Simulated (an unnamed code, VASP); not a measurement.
# Two plane-wave programs on HfMoC2

Contents of POSCAR:

```
HfMoC2
1.0
    3.1914230000      0.0000000000      0.0000000000
    0.0000000000      3.1914230000      0.0000000000
    0.0000000000      0.0000000000      4.4851640000
Hf Mo C
1 1 2
Direct
    0.0000000000      0.0000000000      0.0000000000
    0.5000000000      0.5000000000      0.5000000000
    0.5000000000      0.5000000000      0.0000000000
    0.0000000000      0.0000000000      0.5000000000
```

Contents of INCAR.step1:

```
SYSTEM = HfMoC2
ALGO = Normal
EDIFF = 1E-5
ENCUT = 520
GGA = PE
ISIF = 2
ISMEAR = -1
LASPH = .TRUE.
LREAL = .FALSE.
LWAVE = .TRUE.
NBANDS = 24
NELM = 100
PREC = Accurate
SIGMA = 0.05
```

Contents of INCAR.step2:

```
SYSTEM = HfMoC2
AEXX = 0.25
ALGO = Normal
EDIFF = 1E-6
ENCUT = 520
ISIF = 2
ISMEAR = -1
ISTART = 1
LASPH = .TRUE.
LCHARG = .TRUE.
LELF = .TRUE.
LHFCALC = .TRUE.
LMIXTAU = .TRUE.
LREAL = .FALSE.
LVHAR = .TRUE.
LWAVE = .FALSE.
METAGGA = R2SCAN
NBANDS = 24
NELM = 100
PREC = Accurate
PRECFOCK = Normal
SIGMA = 0.05
```

The input KPOINTS:

```
k-points
0
G
  5 5 4
  0 0 0
```

input.yaml

```yaml
crystal:
  lattice:
    - [3.191423, 0.0, 0.0]
    - [0.0, 3.191423, 0.0]
    - [0.0, 0.0, 4.485164]
  atoms:
    - { symbol: Hf, position: [0.0, 0.0, 0.0] }
    - { symbol: Mo, position: [0.5, 0.5, 0.5] }
    - { symbol: C, position: [0.5, 0.5, 0.0] }
    - { symbol: C, position: [0.0, 0.0, 0.5] }
hamiltonian:
  xc: r2scan0
  pseudopotentials: { kind: paw }
kpoints:
  mp_grid: { grid: [5, 5, 4] }
scf:
  occupations: { method: fermi_dirac, width: 0.05 }
output:
  forces: true
  stress: true
  eigenvalues: true
```

Alike in both runs: task single point; functional r2SCAN0; k mesh 5 × 5 × 4; occupations fermi-dirac, width 0.05 eV; no spin polarisation.

|  | VASP | unnamed code |
| --- | --- | --- |
| version | VASP 6.6.1 | unnamed code |
| potentials or method | VASP PAW PBE potentials, release 64 (Hf_pv, Mo_sv, C) | unnamed-code PAW |
| plane-wave cutoff (eV) | 520 | 500 |
| valence electrons in the cell | 32 | 48 |

```csv
,VASP,unnamed code,unnamed code less VASP
gap on the k mesh at the Fermi level (eV),none,none,-
pressure (GPa),-9.3,-7.7,+1.59
"traceless stress, the component that is largest in VASP (GPa)",5.46,5.40,-0.064
```

VASP's potentials were made for PBE, not for r2SCAN0. A gap of «none» marks a metal or a gap that the smearing closes. VASP's potentials hold 32 valence electrons a cell and the unnamed code's 48, so a difference there can come from the potentials and not from the codes.

The k mesh is coarse, so the values compare programs but aren't converged. Spin-orbit coupling is off throughout.

How long it took:

- unnamed code: 69 s of wall time on 2 threads of an AMD EPYC 7R43 (Zen 3), started by `dft run input.yaml --threads 2 --pin off --max-ram 5632MiB --backend cpu --events-out ev --progress --plain --runs-dir out`.

Each run was timed once on a host shared with other jobs, which can slow it. A run may also have computed things that aren't shown. The unnamed code was a development build. These times show the scale of the cost.
